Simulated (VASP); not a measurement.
Write the native input for VASP 6.6.1 that does the following.

```
Task                   : single point
Functional             : r2SCAN
Potentials or basis    : VASP PAW PBE potentials, release 64 (Te)
Cutoff                 : 520 eV
k mesh                 : 8 × 8 × 8
Occupations            : methfessel-paxton, width 0.1 eV
Spin                   : no spin polarisation
Dipole correction      : no
Further INCAR settings : ALGO = Normal; EDIFF = 1e-06; NBANDS = 9
```

Crystal: Te.

```
CELL_PARAMETERS angstrom
2.28571 1.30841 1.72314
-2.26423 1.29574 1.70383
-0.00024 -2.65977 1.75728
ATOMIC_POSITIONS crystal
Te 0.50143 0.49386 0.50316
```

These files were run (other wordings do the same):

POSCAR

```
Te
1.0
    2.2857050000      1.3084100000      1.7231440000
   -2.2642260000      1.2957370000      1.7038320000
   -0.0002360000     -2.6597710000      1.7572810000
Te
1
Direct
    0.5014310000      0.4938640000      0.5031630000
```

INCAR.step1

```
SYSTEM = Te
ALGO = Normal
EDIFF = 1E-4
ENCUT = 520
GGA = PE
ISMEAR = 1
LASPH = .True.
LCHARG = .False.
LREAL = .False.
LWAVE = .True.
NBANDS = 9
NELM = 100
PREC = Accurate
SIGMA = 0.1
```

INCAR.step2

```
SYSTEM = Te
ALGO = Normal
EDIFF = 1E-6
ENCUT = 520
ISIF = 2
ISMEAR = 1
ISTART = 1
LASPH = .True.
LCHARG = .False.
LMIXTAU = .True.
LREAL = .False.
LWAVE = .False.
METAGGA = R2SCAN
NBANDS = 9
NELM = 100
PREC = Accurate
SIGMA = 0.1
```

KPOINTS

```
k-points
0
Gamma
  8 8 8
  0 0 0
```

Potentials or basis: VASP PAW PBE potentials, release 64 (Te).

Launch:

```bash
$ cat potpaw_PBE.64/Te/POTCAR > POTCAR
$ cp INCAR.step1 INCAR
$ mpirun -np 1 vasp_std > vasp.out
$ cp INCAR.step2 INCAR
$ mpirun -np 1 vasp_std > vasp.out
```

Results of the run:

The pressure is 2.6 GPa and the band gap on the k mesh is zero (bands 3 and 4 overlap by 5.57 eV).

Caveat: the PAW data sets were made with another functional, which shifts forces and pressure a little; spin-orbit coupling is left out, which moves the levels of the heavy elements.

It took 68 s on 1 thread of AMD EPYC 9R45 96-Core Processor (Zen 5), with other jobs on the host, peak memory 0.17 GiB.
